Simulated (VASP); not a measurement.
A run of VASP 6.6.1:

INCAR

```
SYSTEM = HoAuCl4
PREC     = Accurate       ! precision mode
ENCUT    = 500            ! plane-wave cutoff, eV
EDIFF    = 1E-6           ! SCF threshold, eV
ISMEAR   = 0              ! smearing method
SIGMA    = 0.1            ! smearing width, eV
LREAL    = .FALSE.        ! projectors in reciprocal space
LASPH    = .TRUE.         ! aspherical terms in the spheres
NELM     = 200            ! most SCF steps
ALGO     = Normal         ! electronic algorithm
ISIF     = 2              ! what is computed and relaxed
LWAVE    = .FALSE.        ! write WAVECAR
LCHARG   = .FALSE.        ! write CHGCAR
GGA      = PE             ! functional
NBANDS   = 33             ! bands
GGA_COMPAT= .FALSE.      
LMAXMIX  = 6              ! l up to which the mixer works
```

KPOINTS

```
regular mesh
0
G
  6 6 4
  0 0 0
```

File POSCAR:

```
HoAuCl4
1.0
    4.8461638107      0.0000000000      0.0000000000
   -2.4230819054      4.1969009710      0.0000000000
    0.0000000000      0.0000000000      6.4844853569
Ho Au Cl
1 1 4
Direct
    0.0000000000      0.0000000000      0.5000000000
    0.0000000000      0.0000000000      0.0000000000
    0.3333333333      0.6666666667      0.7330218201
    0.3333333333      0.6666666667      0.2669781799
    0.6666666667      0.3333333333      0.2669781799
    0.6666666667      0.3333333333      0.7330218201
```

Potentials or basis: VASP PAW PBE potentials, release 64 (Ho_3, Au, Cl), 4f in core.

Launch:

```console
$ cat potpaw_PBE.64/Ho_3/POTCAR potpaw_PBE.64/Au/POTCAR potpaw_PBE.64/Cl/POTCAR > POTCAR
$ mpirun -np 1 vasp_std > vasp.out
```

Hardware: 1 thread of Intel(R) Xeon(R) Platinum 8488C (Sapphire Rapids) (shared host).

Problem. Estimate the wall time of this run.

Solution. Run time: 79 s on 1 thread of Intel(R) Xeon(R) Platinum 8488C (Sapphire Rapids) (shared host), peak memory 0.27 GiB. Counts: scf iterations 14, k points 21.
